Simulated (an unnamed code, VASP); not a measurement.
HfSiO in VASP and in the unnamed code

Contents of INCAR:

```
SYSTEM = HfSiO
  PREC = Accurate
  ENCUT = 600
  EDIFF = 1E-7
  ISMEAR = 0
  SIGMA = 0.1
  LREAL = .False.
  LASPH = .True.
  NELM = 120
  ALGO = Normal
  ISIF = 3
  LWAVE = .False.
  LCHARG = .False.
  GGA = PE
  IVDW = 12
  IBRION = 2
  NSW = 100
  EDIFFG = -0.005
  GGA_COMPAT = .False.
  NELMIN = 4
```

KPOINTS

```
Automatic mesh
0
Gamma
  12 12 6
  0 0 0
```

File POSCAR:

```
HfSiO
1.0
    3.2800531353      0.0000000000      0.0000000000
    0.0000000000      3.2800531353      0.0000000000
    0.0000000000      0.0000000000      7.1838599211
Hf Si O
2 2 2
Direct
    0.0000000000      0.5000000000      0.3064076322
    0.5000000000      0.0000000000      0.6935923678
    0.0000000000      0.0000000000      0.0000000000
    0.5000000000      0.5000000000      0.0000000000
    0.0000000000      0.5000000000      0.6103745681
    0.5000000000      0.0000000000      0.3896254319
```

Input for the unnamed code:

```yaml
crystal:
  lattice:
    - [3.2800531489, 0.0, 0.0]
    - [0.0, 3.2800531489, 0.0]
    - [0.0, 0.0, 7.18385991]
  atoms:
    - { symbol: Hf, position: [0.0, 0.5, 0.3064076204] }
    - { symbol: Hf, position: [0.5, 0.0, 0.6935923796] }
    - { symbol: Si, position: [0.0, 0.0, 0.0] }
    - { symbol: Si, position: [0.5, 0.5, 0.0] }
    - { symbol: O, position: [0.0, 0.5, 0.6103745589] }
    - { symbol: O, position: [0.5, 0.0, 0.3896254411] }
basis:
  ecutwfc: 420
kpoints:
  mp_grid: { grid: [12, 12, 6] }
hamiltonian:
  xc: pbe
  dispersion: d3bj
scf:
  occupations: { method: gaussian, width: 0.1 }
output:
  forces: true
  stress: true
  eigenvalues: true
  write_density: true
  write_potential: true
  elf: true
  volumetric_format: npy
relax:
  adjacent_minimum: "off"
  f_tol: 0.005
  max_steps: 80
  cell: { stress_tol: 0.05 }
```

Alike in both runs: task relaxation of cell and atoms; functional PBE; dispersion D3(BJ); k mesh 12 × 12 × 6; occupations gaussian, width 0.1 eV; no spin polarisation.

|  | VASP | unnamed code |
| --- | --- | --- |
| version | VASP 6.6.1 | unnamed code |
| potentials or method | VASP PAW PBE potentials, release 64 (Hf_pv, Si, O) | scalar-relativistic, plane waves, PAW |
| plane-wave cutoff (eV) | 600 | 420 |
| valence electrons in the cell | 40 | 72 |

The unnamed code gave:

* gap on the k mesh at the Fermi level, each at its own relaxed structure (eV): none
* relaxed volume (Å³/atom): 12.87
* relaxed length of the cell vector where the two differ most in proportion (Å): 3.277

Question: Estimate VASP's values.

Answer: gap on the k mesh at the Fermi level, each at its own relaxed structure (eV): none; relaxed volume (Å³/atom): 12.77; relaxed length of the cell vector where the two differ most in proportion (Å): 3.267.

A gap of «none» marks a metal or a gap that the smearing closes. VASP's potentials hold 40 valence electrons a cell and the unnamed code's 72, so a difference there can come from the potentials and not from the codes.

Neither program's run includes spin-orbit coupling.

Run times:

|  | VASP | unnamed code |
| --- | --- | --- |
| wall time | not given | 23 s |
| run on | 1 core | 4 threads |
| processor | virtual AMD Turin | Intel Xeon Platinum 8375C (Ice Lake) |
| launch command | `mpirun -np 1 vasp_std > vasp.out` | `dft run input.yaml --threads 4 --pin off --max-ram 12288MiB --backend cpu --events-out ev --progress --plain --runs-dir out` |

Each run was timed once on a shared host, so it is rough. The unnamed code's time covers its whole relaxation, of 5 steps. The unnamed code was a development build. These times show the scale of the cost.
